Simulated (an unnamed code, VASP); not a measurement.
## Sn2Ge: VASP beside the unnamed code

```
CELL_PARAMETERS angstrom
0.00000 3.14297 3.14297
3.14297 0.00000 3.14297
3.14297 3.14297 0.00000
ATOMIC_POSITIONS crystal
Sn 0.75000 0.75000 0.75000
Sn 0.25000 0.25000 0.25000
Ge 0.00000 0.00000 0.00000
```

Alike in both runs: task relaxation of cell and atoms; functional PBEsol; k mesh 6 × 6 × 6; occupations gaussian, width 0.1 eV; no spin polarisation.

|  | VASP | unnamed code |
| --- | --- | --- |
| version | VASP 6.6.1 | unnamed code |
| potentials or method | VASP PAW PBE potentials, release 64 (Sn_d, Ge_d), cutoff 600 eV | scalar-relativistic, plane waves, PAW |
| valence electrons in the cell | 42 | 42 |

|  | VASP | unnamed code | unnamed code less VASP |
| --- | --- | --- | --- |
| gap on the k mesh at the Fermi level, each at its own relaxed structure (eV) | none | none | - |
| relaxed volume (Å³/atom) | 26.96 | 26.97 | +0.009 |
| relaxed cell length with the largest relative difference (Å) | 4.854 | 4.855 | +0.0005 |

VASP's potentials were made for PBE, not for PBEsol. A gap of «none» marks a metal or a gap that the smearing closes.

Noted on VASP's run: the volume moved by over 15 %.

Cost of the runs:

- unnamed code: 7.8 s of wall time on 2 threads of an Intel Xeon at 2.7 GHz, started by `dft run input.yaml --threads 2 --pin off --max-ram 6144MiB --backend cpu --events-out ev --progress --plain --runs-dir out`.

Each time is that of a single run on a host shared with other jobs, which can slow it. The unnamed code's time covers its whole relaxation, of 7 steps. The unnamed code was a development build.
